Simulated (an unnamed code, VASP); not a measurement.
## CaPb3S4 in VASP and in the unnamed code

```
Pb S Ca
1.0
     5.83108    0.00000    0.00000
     0.00000    5.83108    0.00000
     0.00000    0.00000    5.83108
Pb S Ca
3 4 1
Direct
  0.50000 0.00000 0.00000
  0.00000 0.50000 0.00000
  0.00000 0.00000 0.50000
  0.00000 0.50000 0.50000
  0.50000 0.00000 0.50000
  0.50000 0.50000 0.00000
  0.00000 0.00000 0.00000
  0.50000 0.50000 0.50000
```

Alike in both runs: task single point; functional PBE; k mesh 4 × 4 × 4; no spin polarisation.

```csv
,VASP,unnamed code
version,VASP 6.6.1,unnamed code
potentials or method,"VASP PAW PBE potentials, release 64 (Pb_d, S, Ca_sv)","plane waves, PAW"
plane-wave cutoff (eV),520,420
occupations,"gaussian, width 0.01 eV",fixed
valence electrons in the cell,76,76
```

```tsv
	VASP	unnamed code	unnamed code less VASP
gap on the k mesh at the Fermi level (eV)	0.26	0.25	-0.008
pressure (GPa)	3.8	3.8	+0.03
```

Neither program's run includes spin-orbit coupling.

Time and hardware:

- unnamed code: 2.7 s of wall time on 2 threads of an Arm Neoverse V2, started by `dft run input.yaml --threads 2 --pin off --max-ram 3686MiB --backend cpu --events-out ev --progress --plain --runs-dir out`.

Each run was timed once on a shared host, so it is rough. A run may also have computed things that aren't shown. The unnamed code was a development build. These times show the scale of the cost.
